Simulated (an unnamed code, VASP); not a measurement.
**One calculation of PtSe2, two programs**

```xyz
3
Lattice="3.7240 0.0000 0.0000 -1.8620 3.2251 0.0000 0.0000 0.0000 5.0620" Properties=species:S:1:pos:R:3 pbc="T T T"
Pt    0.0000    0.0000    0.0000
Se    0.0000    2.1501    1.2655
Se    1.8620    1.0750    3.7965
```

Alike in both runs: task relaxation of cell and atoms; functional PBE; k mesh 15 × 15 × 8; occupations gaussian, width 0.1 eV; no spin polarisation.

```csv
,VASP,unnamed code
version,VASP 6.6.1,unnamed code
potentials or method,"VASP PAW PBE potentials, release 64 (Pt, Se), cutoff 600 eV","scalar-relativistic, plane waves, PAW"
valence electrons in the cell,22,50
```

The unnamed code gave:

| Quantity | Value |
| --- | --- |
| gap on the k mesh at the Fermi level, each at its own relaxed structure (eV) | 0.89 |
| relaxed volume (Å³/atom) | 26.50 |
| relaxed cell length with the largest relative difference (Å) | 6.522 |

Q: Estimate VASP's values.

A: gap on the k mesh at the Fermi level, each at its own relaxed structure (eV): 0.78; relaxed volume (Å³/atom): 25.85; relaxed cell length with the largest relative difference (Å): 6.359.

VASP's potentials hold 22 valence electrons a cell and the unnamed code's 50, so a difference there can come from the potentials and not from the codes.

Spin-orbit coupling is off throughout. Noted on VASP's run: the volume moved by over 15 %.

Time and hardware:

- unnamed code: 5.9 min of wall time on 1 thread of an Intel Xeon 6975P-C (Granite Rapids), started by `dft run input.yaml --threads 1 --pin off --max-ram 3072MiB --backend cpu --events-out ev --progress --plain --runs-dir out`.

Each run was timed once on a host shared with other jobs, which can slow it. The unnamed code's time covers its whole relaxation, of 24 steps. The unnamed code was a development build.
